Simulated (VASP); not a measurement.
InAs, 4 atoms in the cell. The typed cell holds 4 atoms: a = 4.305 Å, b = 4.305 Å, c = 6.086 Å, α = 90.05°, β = 90.00°, γ = 89.98°. 

| Property | Result |
| --- | --- |
| Program | VASP 6.6.1 |
| Task | single point |
| Functional | PBEsol |
| Potentials or basis | VASP PAW PBE potentials, release 64 (In_d, As) |
| Cutoff | 500 eV |
| k mesh | 8 × 8 × 6 |
| Occupations | gaussian, width 0.15 eV |
| Spin | no spin polarisation |
| Dipole correction | no |
| Further INCAR settings | ALGO = Normal; EDIFF = 1e-06; NBANDS = 26 |

Potentials or basis: VASP PAW PBE potentials, release 64 (In_d, As).

Command:

```sh
$ cat potpaw_PBE.64/In_d/POTCAR potpaw_PBE.64/As/POTCAR > POTCAR
$ mpirun -np 1 vasp_std > vasp.out
```

Hardware: 1 thread of Oxide Virtual Turin-like Processor, on a shared host.

Q: How long does it take, and how much memory?

A: It took 7.2 min on 1 thread of Oxide Virtual Turin-like Processor, with other jobs on the host, peak memory 0.53 GiB. Counts: scf iterations 13, k points 196.
